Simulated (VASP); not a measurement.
## WS2: single point with PBE

The system is WS2.

```
W S
1.0
     6.25417    0.00000    0.00000
    -3.12708    5.41627    0.00000
     0.00000    0.00000   12.16476
W S
8 16
Direct
  0.16667 0.33333 0.25000
  0.33333 0.16667 0.75000
  0.16667 0.83333 0.25000
  0.33333 0.66667 0.75000
  0.66667 0.33333 0.25000
  0.83333 0.16667 0.75000
  0.66667 0.83333 0.25000
  0.83333 0.66667 0.75000
  0.16667 0.33333 0.62023
  0.33333 0.16667 0.12023
  0.16667 0.33333 0.87977
  0.33333 0.16667 0.37977
  0.16667 0.83333 0.62023
  0.33333 0.66667 0.12023
  0.16667 0.83333 0.87977
  0.33333 0.66667 0.37977
  0.66667 0.33333 0.62023
  0.83333 0.16667 0.12023
  0.66667 0.33333 0.87977
  0.83333 0.16667 0.37977
  0.66667 0.83333 0.62023
  0.83333 0.66667 0.12023
  0.66667 0.83333 0.87977
  0.83333 0.66667 0.37977
```

```json
{
  "Program": "VASP 6.6.1",
  "Task": "single point",
  "Functional": "PBE",
  "Potentials or basis": "VASP PAW PBE potentials, release 64 (W_sv, S)",
  "Cutoff": "500 eV",
  "k mesh": "2 × 2 × 1",
  "Occupations": "gaussian, width 0.01 eV",
  "Spin": "no spin polarisation"
}
```

- Pressure: 6.5 GPa
- Largest force: 0.003 eV/Å
- Band gap on the k mesh: 1.33 eV

Forces in eV/Å, atoms in the order of the input:
```
W    0.000  0.000  0.000
W    0.000  0.000  0.000
W    0.000  0.000  0.000
W    0.000  0.000  0.000
W    0.000  0.000  0.000
W    0.000  0.000  0.000
W    0.000  0.000  0.000
W    0.000  0.000  0.000
S    0.000  0.000 -0.003
S    0.000  0.000 -0.003
S    0.000  0.000  0.003
S    0.000  0.000  0.003
S    0.000  0.000 -0.003
S    0.000  0.000 -0.003
S    0.000  0.000  0.003
S    0.000  0.000  0.003
S    0.000  0.000 -0.003
S    0.000  0.000 -0.003
S    0.000  0.000  0.003
S    0.000  0.000  0.003
S    0.000  0.000 -0.003
S    0.000  0.000 -0.003
S    0.000  0.000  0.003
S    0.000  0.000  0.003
```

Stress tensor (GPa, compression positive):
```
7.07 0.00 0.00
0.00 7.07 0.00
0.00 0.00 5.37
```

Levels at points of the mesh, in eV from the valence-band top:
| k point | band 101 | band 102 | band 103 | band 104 | band 105 | band 106 | band 107 | band 108 |
| --- | --- | --- | --- | --- | --- | --- | --- | --- |
| (0.00, 0.00, 0.00) | -1.54 | -1.47 | -1.35 | 0.00 | 2.39 | 2.39 | 2.39 | 2.39 |
| (0.50, 0.00, 0.00) | -1.29 | -1.29 | -1.16 | -1.16 | 1.33 | 1.33 | 1.47 | 1.47 |

Wall time 3.8 min on 1 thread of Intel Xeon 8481C (shared host), peak memory 0.48 GiB.

Caveat: the k points lie up to 0.58 Å⁻¹ apart; spin-orbit coupling is left out, which moves the levels of the heavy elements; this functional lacks dispersion, which binds layers or chains, so the pressure and a relaxed spacing across them are unreliable. A k mesh can miss the band edges.
